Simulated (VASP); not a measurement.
Wanted: the native input for a VASP 6.6.1 run.

* Task: single point
* Functional: PBEsol
* Potentials or basis: VASP PAW PBE potentials, release 64 (Mg, O)
* Cutoff: 520 eV
* k mesh: 12 × 12 × 12
* Occupations: gaussian, width 0.05 eV
* Spin: no spin polarisation
* Dipole correction: no
* Further INCAR settings: ALGO = Normal; EDIFF = 1e-06; NBANDS = 14

The structure of MgO2 lies in POSCAR:

```
MgO2
1.0
    1.6529038465      0.9543044807      3.4939788749
   -1.6529038465      0.9543044807      3.4939788749
    0.0000000000     -1.9086089614      3.4939788749
Mg O
1 2
Direct
    0.0000000000      0.0000000000      0.0000000000
    0.4287860000      0.4287860000      0.4287860000
    0.5712140000      0.5712140000      0.5712140000
```

This cell differs from its parent crystal: strain +0.030 along x and y, +0.000 along z.

One way to write it, as run:

INCAR

```
PREC     = Accurate       # precision mode
ENCUT    = 520            # plane-wave cutoff, eV
EDIFF    = 1E-6           # SCF threshold, eV
ISMEAR   = 0              # smearing method
SIGMA    = 0.05           # smearing width, eV
LREAL    = False          # projectors in reciprocal space
LASPH    = True           # aspherical terms in the spheres
NELM     = 80             # most SCF steps
ALGO     = Normal         # electronic algorithm
ISIF     = 2              # what is computed and relaxed
LWAVE    = False          # write WAVECAR
LCHARG   = False          # write CHGCAR
GGA      = PS             # functional
NBANDS   = 14             # bands
```

KPOINTS

```
regular mesh
0
Gamma
  12 12 12
```

Potentials or basis: VASP PAW PBE potentials, release 64 (Mg, O).

The run is started by

```console
$ cat potpaw_PBE.64/Mg/POTCAR potpaw_PBE.64/O/POTCAR > POTCAR
$ mpirun -np 1 vasp_std > vasp.out
```

Results of the run:

```
Pressure               : -9.8 GPa
Largest force          : 0.198 eV/Å
Band gap on the k mesh : 2.26 eV
```

Caveat: the cell differs from its parent crystal (strain +0.030 along x and y, +0.000 along z); the cell stands under tension; the PAW data sets were made with another functional, which shifts forces and pressure a little.

It took 71 s on 1 thread of Intel(R) Xeon(R) Platinum 8488C (Sapphire Rapids), on a shared host, peak memory 0.23 GiB.
